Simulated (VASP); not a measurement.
# Sc (Im-3m) in VASP: single point with r2SCAN

Aim: the single point of Sc with r2SCAN.

Everything below comes from runs of VASP 6.6.1. Logs are shortened: lines on timing, memory, paths and dates and some standing lists are left out, and cuts for length are marked.

## 1. The cell of the first run

It takes space group Im-3m (No. 229, cubic). Conventional cell: a = 3.383 Å, b = 3.383 Å, c = 3.383 Å, α = 90.00°, β = 90.00°, γ = 90.00°. Within 3.9 Å of Sc (site symmetry m-3m) lie 14 Sc at 2.93 to 3.38 Å.

This isn't the form of Sc at room conditions, which is hcp.

## 2. Single point, r2SCAN

POSCAR

```
Sc
1.0
   -1.6913930000      1.6913930000      1.6913930000
    1.6913930000     -1.6913930000      1.6913930000
    1.6913930000      1.6913930000     -1.6913930000
Sc
1
Direct
    0.0000000000      0.0000000000      0.0000000000
```

INCAR.step1

```
SYSTEM = Sc
  PREC = Accurate
  ENCUT = 550
  ISMEAR = -1
  SIGMA = 0.1
  LREAL = .FALSE.
  LASPH = .TRUE.
  NELM = 120
  NBANDS = 12
  GGA = PE
  ALGO = Normal
  EDIFF = 1E-5
  LWAVE = .TRUE.
  LCHARG = .FALSE.
  GGA_COMPAT = .FALSE.
```

INCAR.step2

```
SYSTEM = Sc
  PREC = Accurate
  ENCUT = 550
  EDIFF = 1E-6
  ISMEAR = -1
  SIGMA = 0.1
  LREAL = .FALSE.
  LASPH = .TRUE.
  NELM = 120
  ALGO = Normal
  ISIF = 2
  LWAVE = .FALSE.
  LCHARG = .FALSE.
  METAGGA = R2SCAN
  LMIXTAU = .TRUE.
  NBANDS = 12
  ISTART = 1
  GGA_COMPAT = .FALSE.
```

KPOINTS

```
Automatic mesh
0
G
  14 14 14
  0 0 0
```

Potentials or basis: VASP PAW PBE potentials, release 64 (Sc_sv).

Command:

```bash
$ cat potpaw_PBE.64/Sc_sv/POTCAR > POTCAR
$ cp INCAR.step1 INCAR
$ mpirun -np 1 vasp_std > vasp.out
$ cp INCAR.step2 INCAR
$ mpirun -np 1 vasp_std > vasp.out
```

OUTCAR:

```text
SYSTEM = Sc
   PREC = Accurate
   ENCUT = 550
   EDIFF = 1E-6
   ISMEAR = -1
   LREAL = .FALSE.
   LASPH = .TRUE.
   NELM = 120
   ISIF = 2
   METAGGA = R2SCAN
   ISTART = 1

 ion  position               nearest neighbor table
   1  0.000  0.000  0.000-

  LATTYP: Found a body centered cubic cell.
 ALAT       =     3.3827860000

  Lattice vectors:

 A1 = (  -1.6913930000,   1.6913930000,   1.6913930000)
 A2 = (   1.6913930000,  -1.6913930000,   1.6913930000)
 A3 = (   1.6913930000,   1.6913930000,  -1.6913930000)

Analysis of symmetry for initial positions (statically):
=====================================================================
 Subroutine PRICEL returns:
 Original cell was already a primitive cell.

 Routine SETGRP: Setting up the symmetry group for a
 body centered cubic supercell.

 Subroutine GETGRP returns: Found 48 space group operations
 (whereof 48 operations were pure point group operations)
 out of a pool of 48 trial point group operations.

The static configuration has the point symmetry O_h .

Analysis of symmetry for dynamics (positions and initial velocities):
=====================================================================
 Subroutine PRICEL returns:
 Original cell was already a primitive cell.

 Routine SETGRP: Setting up the symmetry group for a
 body centered cubic supercell.

 Subroutine GETGRP returns: Found 48 space group operations
 (whereof 48 operations were pure point group operations)
 out of a pool of 48 trial point group operations.

The dynamic configuration has the point symmetry O_h .

 Subroutine INISYM returns: Found 48 space group operations
 (whereof 48 operations are pure point group operations),
 and found     1 'primitive' translations

----------------------------------------------------------------------------------------

                                     Primitive cell

  volume of cell :      19.3550

  direct lattice vectors                    reciprocal lattice vectors
    -1.691393000  1.691393000  1.691393000     0.000000000  0.295614325  0.295614325
     1.691393000 -1.691393000  1.691393000     0.295614325  0.000000000  0.295614325
     1.691393000  1.691393000 -1.691393000     0.295614325  0.295614325  0.000000000

  length of vectors
     2.929578612  2.929578612  2.929578612     0.418061788  0.418061788  0.418061788

  position of ions in fractional coordinates (direct lattice)
     0.000000000  0.000000000  0.000000000

  ion indices of the primitive-cell ions
   primitive index   ion index
                 1           1

----------------------------------------------------------------------------------------

 KPOINTS: Automatic mesh

Automatic generation of k-mesh.
 Grid dimensions read from file:
 generate k-points for:   14   14   14

 Generating k-lattice:

  Cartesian coordinates                     Fractional coordinates (reciprocal lattice)
     0.000000000  0.021115309  0.021115309     0.071428571  0.000000000  0.000000000
     0.021115309  0.000000000  0.021115309     0.000000000  0.071428571  0.000000000
     0.021115309  0.021115309  0.000000000     0.000000000  0.000000000  0.071428571

  Length of vectors
     0.029861556  0.029861556  0.029861556

  Shift w.r.t. Gamma in fractional coordinates (k-lattice)
     0.000000000  0.000000000  0.000000000

 Subroutine IBZKPT returns following result:
 ===========================================

 Found    104 irreducible k-points:

 Following reciprocal coordinates:
            Coordinates               Weight
  0.000000  0.000000  0.000000      1.000000
  0.071429  0.000000  0.000000     12.000000
  0.142857  0.000000  0.000000     12.000000
  0.214286  0.000000  0.000000     12.000000
  0.285714  0.000000  0.000000     12.000000
  0.357143  0.000000  0.000000     12.000000
[... 16 lines left out ...]
  0.285714  0.285714  0.000000     24.000000
  0.357143  0.285714  0.000000     24.000000
 [... further k-points ...]
   k-points           NKPTS =    104   k-points in BZ     NKDIM =    104   number of bands    NBANDS=     12
   number of dos      NEDOS =    301   number of ions     NIONS =      1
   total plane-waves  NPLWV =  13824
   dimension x,y,z NGX =    24 NGY =   24 NGZ =   24
   dimension x,y,z NGXF=    48 NGYF=   48 NGZF=   48
   ions per type =               1
   NGX,Y,Z   is equivalent  to a cutoff of  13.62, 13.62, 13.62 a.u.
   NGXF,Y,Z  is equivalent  to a cutoff of  27.24, 27.24, 27.24 a.u.
 SYSTEM =  Sc
   PREC   = accura    normal or accurate (medium, high low for compatibility)
   ISTART =      1    job   : 0-new  1-cont  2-samecut
   ICHARG =      0    charge: 1-file 2-atom 10-const
   ISPIN  =      1    spin polarized calculation?
   LNONCOLLINEAR =      F non collinear calculations
   LSORBIT =      F    spin-orbit coupling
   LASPH  =      T    aspherical Exc in radial PAW
   ENCUT  =  550.0 eV  40.42 Ry    6.36 a.u.   5.60  5.60  5.60*2*pi/ulx,y,z
   NELM   =    120;   NELMIN=  2; NELMDL=  0     # of ELM steps
   EDIFF  = 0.1E-05   stopping-criterion for ELM
   LREAL  =      F    real-space projection
   EDIFFG = 0.1E-04   stopping-criterion for IOM
   NSW    =      0    number of steps for IOM
   IBRION =     -1    ionic relax: 0-MD 1-quasi-New 2-CG
   NFREE  =      0    steps in history (QN), initial steepest desc. (CG)
   ISIF   =      2    stress and relaxation
   ISYM   =      2    0-nonsym 1-usesym 2-fastsym
   POTIM  = 0.5000    time-step for ionic-motion
   TEBEG  =    0.0;   TEEND  =   0.0 temperature during run
   PSTRESS=    0.0 pullay stress
   NELECT =      11.0000    total number of electrons
   NUPDOWN=      -1.0000    fix difference up-down
   EMIN   =  10.00;   EMAX   =-10.00  energy-range for DOS
   EFERMI =   0.00;   METHOD = LEGACY
   ISMEAR =    -1;   SIGMA  =   0.10  broadening in eV -4-tet -1-fermi 0-gaus
   EFERMI_NEDOS =   21; number of points for ismear=-14 and -15
   IALGO  =     38    algorithm
   IMIX   =      4    mixing-type and parameters
     AMIX     =   0.40;   BMIX     =  1.00
     AMIX_MAG =   1.60;   BMIX_MAG =  1.00
  volume/ion in A,a.u.               =      19.36       130.61
  Fermi-wavevector in a.u.,A,eV,Ry     =   1.356046  2.562556 25.019232  1.838862
  Thomas-Fermi vector in A             =   2.483083
   LORBIT       =      0    0 simple, 1 ext, 2 COOP (PROOUT), +10 PAW based schemes
   METAGGA = R2SCAN    functional components
   LHFCALC =     F    Hartree Fock is set to
   AEXX    =    0.0000 exact exchange contribution
   IVDW    =     0    specifies the selected vdW correction
   LEPSILON=     F    determine dielectric tensor
   LRPA    =     F    only Hartree local field effects (RPA)
 non-spin polarized calculation
  energy-cutoff  :      550.00
  volume of cell :       19.36
 maximum number of plane-waves:       586
   NGX = 11   NGY = 11   NGZ = 11

 number of electron      10.9999996 magnetization

 Free energy of the ion-electron system (eV)
  ---------------------------------------------------
  ext. energy  EPLUGINS =         0.00000000
  ---------------------------------------------------
  free energy    TOTEN  =       -10.98298276 eV

  energy without entropy =      -10.92458960  energy(sigma->0) =      -10.95378618

 E-fermi :   5.4701     XC(G=0): -11.6955

 val. band max:        5.4590732632   @ k =   0.2857   0.2143   0.1429
 cond. band min:       5.4772702127   @ k =   0.3571   0.2143   0.0000
 fundamental gap:      0.0181969496
 Fermi energy:         5.4701237334

 k-point     1 :       0.0000    0.0000    0.0000
  band No.  band energies     occupation
      1     -45.6460      2.00000
      2     -22.8580      2.00000
      3     -22.8580      2.00000
      4     -22.8580      2.00000
      5      -0.5418      2.00000
      6       7.5026      0.00000
      7       7.5026      0.00000
      8       7.5026      0.00000
      9       9.2865      0.00000
     10       9.2865      0.00000
     11      21.7770      0.00000
     12      21.7770      0.00000

 k-point     2 :       0.0714    0.0000    0.0000
  band No.  band energies     occupation
      1     -45.6373      2.00000
      2     -22.9050      2.00000
      3     -22.8714      2.00000
      4     -22.8586      2.00000
      5      -0.3617      2.00000
      6       7.3993      0.00000
      7       7.4581      0.00000
      8       7.6430      0.00000
      9       9.1612      0.00000
     10       9.2911      0.00000
     11      21.6975      0.00000
     12      21.8033      0.00000

 k-point     3 :       0.1429    0.0000    0.0000
  band No.  band energies     occupation
      1     -45.6129      2.00000
      2     -23.0349      2.00000
      3     -22.9088      2.00000
      4     -22.8601      2.00000
      5       0.1553      2.00000
      6       7.1235      0.00000
      7       7.2427      0.00000
      8       8.0525      0.00000
      9       8.9618      0.00000
     10       9.3137      0.00000
     11      21.2628      0.00000
     12      21.6622      0.00000

 k-point     4 :       0.2143    0.0000    0.0000
  band No.  band energies     occupation
      1     -45.5774      2.00000
      2     -23.2183      2.00000
      3     -22.9624      2.00000
      4     -22.8624      2.00000
      5       0.9360      2.00000
      6       6.7554      0.00001
      7       6.7920      0.00000
      8       8.6924      0.00000
      9       8.9517      0.00000
     10       9.3731      0.00000
     11      20.2088      0.00000
     12      20.9835      0.00000

 k-point     5 :       0.2857    0.0000    0.0000
  band No.  band energies     occupation
      1     -45.5377      2.00000
      2     -23.4163      2.00000
      3     -23.0213      2.00000
      4     -22.8650      2.00000
      5       1.8406      2.00000
      6       6.3192      0.00041
      7       6.3811      0.00022
      8       9.1066      0.00000
      9       9.4796      0.00000
     10       9.4908      0.00000
     11      18.6729      0.00000
     12      19.9405      0.00000
[... 228 lines left out ...]
      1     -45.4680      2.00000
      2     -23.5947      2.00000
      3     -23.2132      2.00000
      4     -22.9462      2.00000
      5       3.8086      2.00000
      6       5.3332      1.59442
      7       5.9787      0.01229
      8       9.1577      0.00000
      9       9.8688      0.00000
     10      11.7651      0.00000
     11      16.3537      0.00000
     12      17.2765      0.00000

 k-point    22 :       0.3571    0.2143    0.0000
  band No.  band energies     occupation
      1     -45.4544      2.00000
      2     -23.6192      2.00000
      3     -23.2701      2.00000
      4     -22.9513      2.00000
      5       4.1112      2.00000
      6       5.4773      0.96428
      7       5.7603      0.10415
      8       9.3033      0.00000
      9       9.9154      0.00000
     10      12.5002      0.00000
     11      15.2241      0.00000
     12      16.8252      0.00000

 k-point    23 :       0.2857    0.2857    0.0000
  band No.  band energies     occupation
      1     -45.4524      2.00000
      2     -23.5686      2.00000
      3     -23.3262      2.00000
      4     -22.9607      2.00000
      5       4.4705      1.99991
      6       5.1251      1.93850
      7       5.7310      0.13709
      8       9.3652      0.00000
      9       9.8350      0.00000
     10      12.8184      0.00000
     11      15.7607      0.00000
     12      15.7970      0.00000

 k-point    24 :       0.3571    0.2857    0.0000
  band No.  band energies     occupation
      1     -45.4468      2.00000
      2     -23.5334      2.00000
      3     -23.3933      2.00000
      4     -22.9650      2.00000
      5       4.7242      1.99885
      6       5.3267      1.61521
      7       5.3512      1.53305
      8       9.5085      0.00000
      9       9.7856      0.00000
     10      13.5989      0.00000
     11      14.8320      0.00000
     12      15.5303      0.00000

 [... further k-points ...]

------------------------ aborting loop because EDIFF is reached ----------------------------------------

  FORCE on cell =-STRESS in cart. coord.  units (eV):
  Direction    XX          YY          ZZ          XY          YZ          ZX
  --------------------------------------------------------------------------------------
  -------------------------------------------------------------------------------------
  Total        2.5994624      2.5994624      2.5994624      0.0000000      0.0000000     -0.0000000
  in kB      215.1793263    215.1793263    215.1793263      0.0000000      0.0000000     -0.0000000
  external PRESSURE =     215.1793263 kB  Pullay stress =       0.0000000 kB

 VOLUME and BASIS-vectors are now :
 -----------------------------------------------------------------------------
  energy-cutoff  :      550.00
  volume of cell :       19.36
      direct lattice vectors                 reciprocal lattice vectors
    -1.691393000  1.691393000  1.691393000     0.000000000  0.295614325  0.295614325
     1.691393000 -1.691393000  1.691393000     0.295614325  0.000000000  0.295614325
     1.691393000  1.691393000 -1.691393000     0.295614325  0.295614325  0.000000000

 POSITION                                       TOTAL-FORCE (eV/Angst)
 -----------------------------------------------------------------------------------
      0.00000      0.00000      0.00000        -0.000000      0.000000      0.000000
 -----------------------------------------------------------------------------------
    total drift:                                0.000000      0.000000      0.000000

  FREE ENERGIE OF THE ION-ELECTRON SYSTEM (eV)
  ---------------------------------------------------
  free  energy   TOTEN  =       -10.9829827622 eV

  energy  without entropy=      -10.9245895954  energy(sigma->0) =      -10.95378618
```

It took 43 s on 1 thread of Intel Xeon 8481C, shared host; peak memory 0.16 GiB.

What came out:

* Free energy: -10.9830 eV
* Pressure: 21.5 GPa
* Band gap on the k mesh: zero (an odd number of electrons rules out a gap without spin polarisation)

Levels at points of the mesh, in eV from the Fermi level:
| k point | band 1 | band 2 | band 3 | band 4 | band 5 | band 6 | band 7 | band 8 | band 9 | band 10 |
| --- | --- | --- | --- | --- | --- | --- | --- | --- | --- | --- |
| (0.00, 0.00, 0.00) | -51.12 | -28.33 | -28.33 | -28.33 | -6.01 | 2.03 | 2.03 | 2.03 | 3.82 | 3.82 |
| (0.50, 0.00, 0.00) | -50.94 | -29.22 | -28.59 | -28.34 | -2.30 | 0.32 | 1.01 | 3.92 | 4.32 | 5.79 |
| (0.50, 0.50, 0.50) | -50.82 | -28.91 | -28.91 | -28.91 | -2.08 | -2.08 | 5.37 | 5.37 | 5.37 | 8.40 |

Caveat: the cell stands under pressure; the PAW data sets were made with another functional, which shifts forces and pressure a little.
